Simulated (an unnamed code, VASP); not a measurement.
## Si2Mo: VASP beside the unnamed code

INCAR

```
ALGO = Normal
EDIFF = 1E-7
ENCUT = 520
GGA = PE
ISIF = 2
ISMEAR = 0
LASPH = T
LCHARG = T
LELF = T
LREAL = F
LVHAR = T
LWAVE = F
NBANDS = 56
NELM = 80
PREC = Accurate
SIGMA = 0.15
```

KPOINTS

```
k-points
0
Gamma
  14 14 3
```

Contents of POSCAR:

```
Si2Mo
1.0
   -3.2168473663      0.0000000000      0.0000000000
    0.0000000000     -3.2168473663      0.0000000000
    0.0000000000      0.0000000000     17.7460400265
Si Mo
8 4
Direct
    0.5000000000      0.5000000000      0.1852676078
    1.0000000000      1.0000000000      0.8507417081
    0.5000000000      0.5000000000      0.6289170080
    1.0000000000      1.0000000000      0.4070923079
    0.5000000000      0.5000000000      0.3315839434
    1.0000000000      1.0000000000      0.1097592433
    0.5000000000      0.5000000000      0.7752333436
    1.0000000000      1.0000000000      0.5534086435
    0.0000000000      0.0000000000      0.2584257756
    0.5000000000      0.5000000000      0.0366010755
    0.0000000000      0.0000000000      0.7020751758
    0.5000000000      0.5000000000      0.4802504757
```

Input for the unnamed code:

```yaml
crystal:
  lattice:
    - [-3.2168473663, 0.0, 0.0]
    - [0.0, -3.2168473663, 0.0]
    - [0.0, 0.0, 17.7460400265]
  atoms:
    - { symbol: Si, position: [0.5, 0.5, 0.1852676078] }
    - { symbol: Si, position: [1.0, 1.0, 0.8507417081] }
    - { symbol: Si, position: [0.5, 0.5, 0.628917008] }
    - { symbol: Si, position: [1.0, 1.0, 0.4070923079] }
    - { symbol: Si, position: [0.5, 0.5, 0.3315839434] }
    - { symbol: Si, position: [1.0, 1.0, 0.1097592433] }
    - { symbol: Si, position: [0.5, 0.5, 0.7752333436] }
    - { symbol: Si, position: [1.0, 1.0, 0.5534086435] }
    - { symbol: Mo, position: [0.0, 0.0, 0.2584257756] }
    - { symbol: Mo, position: [0.5, 0.5, 0.0366010755] }
    - { symbol: Mo, position: [0.0, 0.0, 0.7020751758] }
    - { symbol: Mo, position: [0.5, 0.5, 0.4802504757] }
basis:
  ecutwfc: 420
kpoints:
  mp_grid: { grid: [14, 14, 3] }
hamiltonian:
  xc: pbe
scf:
  occupations: { method: gaussian, width: 0.15 }
output:
  forces: true
  stress: true
  eigenvalues: true
```

Alike in both runs: task single point; functional PBE; k mesh 14 × 14 × 3; occupations gaussian, width 0.15 eV; no spin polarisation.

|  | VASP | unnamed code |
| --- | --- | --- |
| version | VASP 6.6.1 | unnamed code |
| potentials or method | VASP PAW PBE potentials, release 64 (Si, Mo_sv) | scalar-relativistic, plane waves, PAW |
| plane-wave cutoff (eV) | 520 | 420 |
| valence electrons in the cell | 88 | 88 |

|  | VASP | unnamed code | unnamed code less VASP |
| --- | --- | --- | --- |
| gap on the k mesh at the Fermi level (eV) | none | none | - |
| pressure (GPa) | -3.8 | -3.9 | -0.11 |
| traceless stress, the component that is largest in VASP (GPa) | 0.47 | 0.48 | +0.015 |
| rms of the force components (eV/Å) | 0.303 | 0.303 | +0.0003 |

Atom by atom the forces differ by 0.003 eV/Å (rms over components). A gap of «none» marks a metal or a gap that the smearing closes.

Run times:

|  | VASP | unnamed code |
| --- | --- | --- |
| wall time | not given | 21 s |
| run on | 1 core | 2 threads |
| processor | Intel Xeon 8259CL | virtual AMD Turin (Zen 5) |
| launch command | `mpirun -np 1 vasp_std > vasp.out` | `dft run input.yaml --threads 2 --pin off --max-ram 5120MiB --backend cpu --events-out ev --progress --plain --runs-dir out` |

Each time is that of a single run on a shared host, so it is rough. A time includes anything else that the run computed. The unnamed code was a development build.
